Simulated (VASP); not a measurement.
# Au (Fm-3m) in VASP: single point with PBEsol

Aim: the single point of Au with PBEsol.

All numbers are computed with VASP 6.6.1; they aren't measurements. Logs are shortened: lines on timing, memory, paths and dates and some standing lists are left out, and cuts for length are marked.

## (1) The cell of the first run

Symmetry: Fm-3m, No. 225, cubic system. The conventional cell has a = 4.084 Å, b = 4.084 Å, c = 4.084 Å, α = 90.00°, β = 90.00°, γ = 90.00°. Au (site symmetry m-3m) has 12 Au at 2.89 Å within 3.8 Å.

## (2) Single point, PBEsol

File INCAR:

```
PREC = Accurate
ENCUT = 500
EDIFF = 1E-6
ISMEAR = 1
SIGMA = 0.1
LREAL = False
LASPH = True
NELM = 120
ALGO = Normal
ISIF = 2
LWAVE = False
LCHARG = False
GGA = PS
NBANDS = 12
GGA_COMPAT = False
```

File KPOINTS:

```
Automatic mesh
0
Gamma
  20 20 20
```

File POSCAR:

```
Au
1.0
    0.0000000000      2.0418106849      2.0418106849
    2.0418106849      0.0000000000      2.0418106849
    2.0418106849      2.0418106849      0.0000000000
Au
1
Direct
    0.0000000000      0.0000000000      0.0000000000
```

Potentials or basis: VASP PAW PBE potentials, release 64 (Au).

The run is started by

```sh
$ cat potpaw_PBE.64/Au/POTCAR > POTCAR
$ mpirun -np 1 vasp_std > vasp.out
```

OUTCAR:

```text
PREC = Accurate
   ENCUT = 500
   EDIFF = 1E-6
   ISMEAR = 1
   LREAL = False
   LASPH = True
   NELM = 120
   ISIF = 2
   GGA = PS

 ion  position               nearest neighbor table
   1  0.000  0.000  0.000-

  LATTYP: Found a face centered cubic cell.
 ALAT       =     4.0836213698

  Lattice vectors:

 A1 = (   0.0000000000,   2.0418106849,   2.0418106849)
 A2 = (   2.0418106849,   0.0000000000,   2.0418106849)
 A3 = (   2.0418106849,   2.0418106849,   0.0000000000)

Analysis of symmetry for initial positions (statically):
=====================================================================
 Subroutine PRICEL returns:
 Original cell was already a primitive cell.

 Routine SETGRP: Setting up the symmetry group for a
 face centered cubic supercell.

 Subroutine GETGRP returns: Found 48 space group operations
 (whereof 48 operations were pure point group operations)
 out of a pool of 48 trial point group operations.

The static configuration has the point symmetry O_h .

Analysis of symmetry for dynamics (positions and initial velocities):
=====================================================================
 Subroutine PRICEL returns:
 Original cell was already a primitive cell.

 Routine SETGRP: Setting up the symmetry group for a
 face centered cubic supercell.

 Subroutine GETGRP returns: Found 48 space group operations
 (whereof 48 operations were pure point group operations)
 out of a pool of 48 trial point group operations.

The dynamic configuration has the point symmetry O_h .

 Subroutine INISYM returns: Found 48 space group operations
 (whereof 48 operations are pure point group operations),
 and found     1 'primitive' translations

----------------------------------------------------------------------------------------

                                     Primitive cell

  volume of cell :      17.0246

  direct lattice vectors                    reciprocal lattice vectors
     0.000000000  2.041810685  2.041810685    -0.244880685  0.244880685  0.244880685
     2.041810685  0.000000000  2.041810685     0.244880685 -0.244880685  0.244880685
     2.041810685  2.041810685  0.000000000     0.244880685  0.244880685 -0.244880685

  length of vectors
     2.887556362  2.887556362  2.887556362     0.424145789  0.424145789  0.424145789

  position of ions in fractional coordinates (direct lattice)
     0.000000000  0.000000000  0.000000000

  ion indices of the primitive-cell ions
   primitive index   ion index
                 1           1

----------------------------------------------------------------------------------------

 KPOINTS: Automatic mesh

Automatic generation of k-mesh.
 Grid dimensions read from file:
 generate k-points for:   20   20   20

 Generating k-lattice:

  Cartesian coordinates                     Fractional coordinates (reciprocal lattice)
    -0.012244034  0.012244034  0.012244034     0.050000000  0.000000000  0.000000000
     0.012244034 -0.012244034  0.012244034     0.000000000  0.050000000  0.000000000
     0.012244034  0.012244034 -0.012244034     0.000000000  0.000000000  0.050000000

  Length of vectors
     0.021207289  0.021207289  0.021207289

  Shift w.r.t. Gamma in fractional coordinates (k-lattice)
     0.000000000  0.000000000  0.000000000

 Subroutine IBZKPT returns following result:
 ===========================================

 Found    256 irreducible k-points:

 Following reciprocal coordinates:
            Coordinates               Weight
  0.000000  0.000000  0.000000      1.000000
  0.050000  0.000000  0.000000      8.000000
  0.100000  0.000000  0.000000      8.000000
  0.150000  0.000000  0.000000      8.000000
  0.200000  0.000000  0.000000      8.000000
  0.250000  0.000000  0.000000      8.000000
[... 16 lines left out ...]
 -0.400000  0.050000  0.000000     24.000000
 -0.350000  0.050000  0.000000     24.000000
 [... further k-points ...]
   k-points           NKPTS =    256   k-points in BZ     NKDIM =    256   number of bands    NBANDS=     12
   number of dos      NEDOS =    301   number of ions     NIONS =      1
   total plane-waves  NPLWV =  13824
   dimension x,y,z NGX =    24 NGY =   24 NGZ =   24
   dimension x,y,z NGXF=    48 NGYF=   48 NGZF=   48
   ions per type =               1
   NGX,Y,Z   is equivalent  to a cutoff of  13.82, 13.82, 13.82 a.u.
   NGXF,Y,Z  is equivalent  to a cutoff of  27.64, 27.64, 27.64 a.u.
 SYSTEM =  unknown system
   PREC   = accura    normal or accurate (medium, high low for compatibility)
   ISTART =      0    job   : 0-new  1-cont  2-samecut
   ICHARG =      2    charge: 1-file 2-atom 10-const
   ISPIN  =      1    spin polarized calculation?
   LNONCOLLINEAR =      F non collinear calculations
   LSORBIT =      F    spin-orbit coupling
   LASPH  =      T    aspherical Exc in radial PAW
   ENCUT  =  500.0 eV  36.75 Ry    6.06 a.u.   5.26  5.26  5.26*2*pi/ulx,y,z
   NELM   =    120;   NELMIN=  2; NELMDL= -5     # of ELM steps
   EDIFF  = 0.1E-05   stopping-criterion for ELM
   LREAL  =      F    real-space projection
   EDIFFG = 0.1E-04   stopping-criterion for IOM
   NSW    =      0    number of steps for IOM
   IBRION =     -1    ionic relax: 0-MD 1-quasi-New 2-CG
   NFREE  =      0    steps in history (QN), initial steepest desc. (CG)
   ISIF   =      2    stress and relaxation
   ISYM   =      2    0-nonsym 1-usesym 2-fastsym
   POTIM  = 0.5000    time-step for ionic-motion
   TEBEG  =    0.0;   TEEND  =   0.0 temperature during run
   PSTRESS=    0.0 pullay stress
   NELECT =      11.0000    total number of electrons
   NUPDOWN=      -1.0000    fix difference up-down
   EMIN   =  10.00;   EMAX   =-10.00  energy-range for DOS
   EFERMI =   0.00;   METHOD = LEGACY
   ISMEAR =     1;   SIGMA  =   0.10  broadening in eV -4-tet -1-fermi 0-gaus
   EFERMI_NEDOS =   21; number of points for ismear=-14 and -15
   IALGO  =     38    algorithm
   IMIX   =      4    mixing-type and parameters
     AMIX     =   0.40;   BMIX     =  1.00
     AMIX_MAG =   1.60;   BMIX_MAG =  1.00
  volume/ion in A,a.u.               =      17.02       114.89
  Fermi-wavevector in a.u.,A,eV,Ry     =   1.415295  2.674519 27.253279  2.003059
  Thomas-Fermi vector in A             =   2.536748
   LORBIT       =      0    0 simple, 1 ext, 2 COOP (PROOUT), +10 PAW based schemes
   GGA     = PS    functional components
   LHFCALC =     F    Hartree Fock is set to
   AEXX    =    0.0000 exact exchange contribution
   IVDW    =     0    specifies the selected vdW correction
   LEPSILON=     F    determine dielectric tensor
   LRPA    =     F    only Hartree local field effects (RPA)
 non-spin polarized calculation
 Methfessel and Paxton  Order N= 1 SIGMA  =   0.10
  energy-cutoff  :      500.00
  volume of cell :       17.02
 maximum number of plane-waves:       445
 NGX is ok and might be reduce to    24

 number of electron      11.0000000 magnetization

 Free energy of the ion-electron system (eV)
  ---------------------------------------------------
  ext. energy  EPLUGINS =         0.00000000
  ---------------------------------------------------
  free energy    TOTEN  =        -3.92445507 eV

  energy without entropy =       -3.92450913  energy(sigma->0) =       -3.92447309

 E-fermi :   9.2565     XC(G=0): -12.8904

 val. band max:        9.2102470297   @ k =   0.5000   0.1500   0.0500
 cond. band min:       9.2666361429   @ k =   0.5000   0.2500   0.1000
 fundamental gap:      0.0563891132
 Fermi energy:         9.2565271438

 k-point     1 :       0.0000    0.0000    0.0000
  band No.  band energies     occupation
      1      -0.6364      2.00000
      2       4.6124      2.00000
      3       4.6124      2.00000
      4       4.6124      2.00000
      5       6.1451      2.00000
      6       6.1451      2.00000
      7      23.7938      0.00000
      8      27.7937      0.00000
      9      27.7937      0.00000
     10      27.7937      0.00000
     11      32.6633      0.00000
     12      37.3386      0.00000

 k-point     2 :       0.0500    0.0000    0.0000
  band No.  band energies     occupation
      1      -0.5487      2.00000
      2       4.5828      2.00000
      3       4.6430      2.00000
      4       4.6430      2.00000
      5       6.1307      2.00000
      6       6.1307      2.00000
      7      23.8996      0.00000
      8      27.1985      0.00000
      9      27.8988      0.00000
     10      27.8988      0.00000
     11      33.1902      0.00000
     12      36.1521      0.00000

 k-point     3 :       0.1000    0.0000    0.0000
  band No.  band energies     occupation
      1      -0.2913      2.00000
      2       4.5050      2.00000
      3       4.7256      2.00000
      4       4.7256      2.00000
      5       6.0985      2.00000
      6       6.0985      2.00000
      7      24.1621      0.00000
      8      25.9084      0.00000
      9      28.1994      0.00000
     10      28.1994      0.00000
     11      33.3115      0.00000
     12      35.6580      0.00000

 k-point     4 :       0.1500    0.0000    0.0000
  band No.  band energies     occupation
      1       0.1168      2.00000
      2       4.4123      2.00000
      3       4.8287      2.00000
      4       4.8287      2.00000
      5       6.0831      2.00000
      6       6.0831      2.00000
      7      23.9533      0.00000
      8      24.8864      0.00000
      9      28.6441      0.00000
     10      28.6441      0.00000
     11      32.0327      0.00000
     12      34.3133      0.00000

 k-point     5 :       0.2000    0.0000    0.0000
  band No.  band energies     occupation
      1       0.6331      2.00000
      2       4.3651      2.00000
      3       4.8989      2.00000
      4       4.8989      2.00000
      5       6.1399      2.00000
      6       6.1399      2.00000
      7      22.3273      0.00000
      8      24.9831      0.00000
      9      29.1006      0.00000
     10      29.1006      0.00000
     11      31.1059      0.00000
     12      33.0624      0.00000
[... 228 lines left out ...]
      1       2.0187      2.00000
      2       4.5342      2.00000
      3       4.6309      2.00000
      4       6.8758      2.00000
      5       7.3547      2.00000
      6       8.7061      2.00000
      7      12.4383      0.00000
      8      23.3191      0.00000
      9      26.0993      0.00000
     10      26.2054      0.00000
     11      34.1793      0.00000
     12      34.3070      0.00000

 k-point    22 :      -0.4500    0.0500    0.0000
  band No.  band energies     occupation
      1       2.0192      2.00000
      2       4.5476      2.00000
      3       4.6306      2.00000
      4       6.8678      2.00000
      5       7.2708      2.00000
      6       8.5418      2.00000
      7      12.7044      0.00000
      8      23.3436      0.00000
      9      25.9331      0.00000
     10      26.5011      0.00000
     11      34.0742      0.00000
     12      34.2279      0.00000

 k-point    23 :      -0.4000    0.0500    0.0000
  band No.  band energies     occupation
      1       2.0117      2.00000
      2       4.6001      2.00000
      3       4.6697      2.00000
      4       6.4643      2.00000
      5       7.0718      2.00000
      6       7.8345      2.00000
      7      14.0971      0.00000
      8      23.5327      0.00000
      9      26.0851      0.00000
     10      27.1336      0.00000
     11      33.4685      0.00000
     12      33.9696      0.00000

 k-point    24 :      -0.3500    0.0500    0.0000
  band No.  band energies     occupation
      1       1.9582      2.00000
      2       4.6811      2.00000
      3       4.7428      2.00000
      4       5.6888      2.00000
      5       6.7914      2.00000
      6       7.3286      2.00000
      7      15.8927      0.00000
      8      23.8700      0.00000
      9      26.5060      0.00000
     10      28.0694      0.00000
     11      32.5093      0.00000
     12      33.4116      0.00000

 [... further k-points ...]

------------------------ aborting loop because EDIFF is reached ----------------------------------------

  FORCE on cell =-STRESS in cart. coord.  units (eV):
  Direction    XX          YY          ZZ          XY          YZ          ZX
  --------------------------------------------------------------------------------------
  -------------------------------------------------------------------------------------
  Total       -0.0304952     -0.0304952     -0.0304952      0.0000000      0.0000000     -0.0000000
  in kB       -2.8698911     -2.8698911     -2.8698911      0.0000000      0.0000000     -0.0000000
  external PRESSURE =      -2.8698911 kB  Pullay stress =       0.0000000 kB

 VOLUME and BASIS-vectors are now :
 -----------------------------------------------------------------------------
  energy-cutoff  :      500.00
  volume of cell :       17.02
      direct lattice vectors                 reciprocal lattice vectors
     0.000000000  2.041810685  2.041810685    -0.244880685  0.244880685  0.244880685
     2.041810685  0.000000000  2.041810685     0.244880685 -0.244880685  0.244880685
     2.041810685  2.041810685  0.000000000     0.244880685  0.244880685 -0.244880685

 POSITION                                       TOTAL-FORCE (eV/Angst)
 -----------------------------------------------------------------------------------
      0.00000      0.00000      0.00000         0.000000     -0.000000      0.000000
 -----------------------------------------------------------------------------------
    total drift:                               -0.000000      0.000000      0.000000

  FREE ENERGIE OF THE ION-ELECTRON SYSTEM (eV)
  ---------------------------------------------------
  free  energy   TOTEN  =        -3.9244550729 eV

  energy  without entropy=       -3.9245091268  energy(sigma->0) =       -3.92447309
```

It took 33 s on 1 thread of Intel Xeon 8481C, shared host; peak memory 0.18 GiB.

What came out:

```
Free energy            : -3.9245 eV
Pressure               : -0.3 GPa
Band gap on the k mesh : zero (an odd number of electrons rules out a gap without spin polarisation)
```

Levels at points of the mesh, in eV from the Fermi level:
```csv
k point,band 3,band 4,band 5,band 6,band 7,band 8,band 9,band 10
"(0.00, 0.00, 0.00)",-4.64,-4.64,-3.11,-3.11,14.54,18.54,18.54,18.54
"(0.50, 0.00, 0.00)",-4.68,-1.91,-1.91,-0.99,3.10,13.98,17.14,17.14
"(0.50, 0.50, 0.00)",-1.95,-1.58,-1.58,0.99,5.79,9.99,9.99,17.21
```

Caveat: the PAW data sets were made with another functional, which shifts forces and pressure a little; spin-orbit coupling is left out, which moves the levels of the heavy elements.

The gap in the log of VASP goes by the Fermi energy; the results here count the filled bands.